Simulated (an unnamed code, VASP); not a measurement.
Hf3TiN4: VASP beside the unnamed code

INCAR

```
ALGO = Normal
EDIFF = 1E-7
ENCUT = 520
GGA = PE
ISIF = 2
ISMEAR = 0
LASPH = True
LCHARG = True
LELF = True
LREAL = False
LVHAR = True
LWAVE = False
NBANDS = 41
NELM = 100
PREC = Accurate
SIGMA = 0.2
```

Contents of KPOINTS:

```
k-points
0
Gamma
  6 6 6
```

The input POSCAR:

```
Hf3TiN4
1.0
    4.4904644000      0.0000000000      0.0000000000
    0.0000000000      4.4904644000      0.0000000000
    0.0000000000      0.0000000000      4.4904644000
Hf Ti N
3 1 4
Direct
    0.5000000000      0.0000000000      0.0000000000
    0.0000000000      0.0000000000      0.5000000000
    0.0000000000      0.5000000000      0.0000000000
    0.5000000000      0.5000000000      0.5000000000
    0.0000000000      0.5000000000      0.5000000000
    0.5000000000      0.5000000000      0.0000000000
    0.0000000000      0.0000000000      0.0000000000
    0.5000000000      0.0000000000      0.5000000000
```

Input for the unnamed code:

```yaml
crystal:
  lattice:
    - [4.4904644, 0.0, 0.0]
    - [0.0, 4.4904644, 0.0]
    - [0.0, 0.0, 4.4904644]
  atoms:
    - { symbol: Hf, position: [0.5, 0.0, 0.0] }
    - { symbol: Hf, position: [0.0, 0.0, 0.5] }
    - { symbol: Hf, position: [0.0, 0.5, 0.0] }
    - { symbol: Ti, position: [0.5, 0.5, 0.5] }
    - { symbol: "N", position: [0.0, 0.5, 0.5] }
    - { symbol: "N", position: [0.5, 0.5, 0.0] }
    - { symbol: "N", position: [0.0, 0.0, 0.0] }
    - { symbol: "N", position: [0.5, 0.0, 0.5] }
basis:
  ecutwfc: 420
kpoints:
  mp_grid: { grid: [6, 6, 6] }
hamiltonian:
  xc: pbe
scf:
  occupations: { method: gaussian, width: 0.2 }
  lower_state_search: "off"
output:
  forces: true
  stress: true
  eigenvalues: true
```

Alike in both runs: task single point; functional PBE; k mesh 6 × 6 × 6; occupations gaussian, width 0.2 eV; no spin polarisation.

|  | VASP | unnamed code |
| --- | --- | --- |
| version | VASP 6.6.1 | unnamed code |
| potentials or method | VASP PAW PBE potentials, release 64 (Hf_pv, Ti_sv, N) | scalar-relativistic, plane waves, PAW |
| plane-wave cutoff (eV) | 520 | 420 |
| valence electrons in the cell | 62 | 110 |

VASP gave:

- gap on the k mesh at the Fermi level (eV): none
- pressure (GPa): -1.8

Task: What did the unnamed code give for the same quantities?

Result: gap on the k mesh at the Fermi level (eV): none; pressure (GPa): 0.0.

A gap of «none» marks a metal or a gap that the smearing closes. VASP's potentials hold 62 valence electrons a cell and the unnamed code's 110, so a difference there can come from the potentials and not from the codes.

Spin-orbit coupling is off throughout.

Cost of the runs:

|  | VASP | unnamed code |
| --- | --- | --- |
| wall time | not given | 2.2 s |
| run on | 1 core | 4 threads |
| processor | Intel Xeon Platinum 8124M (Skylake/Cascade Lake) | Arm Neoverse V1 |
| launch command | `mpirun -np 1 vasp_std > vasp.out` | `dft run input.yaml --threads 4 --pin off --max-ram 8192MiB --backend cpu --events-out ev --progress --plain --runs-dir out` |

Each run was timed once on a host shared with other jobs, which can slow it. A time includes anything else that the run computed. The unnamed code was a development build. These times show the scale of the cost.
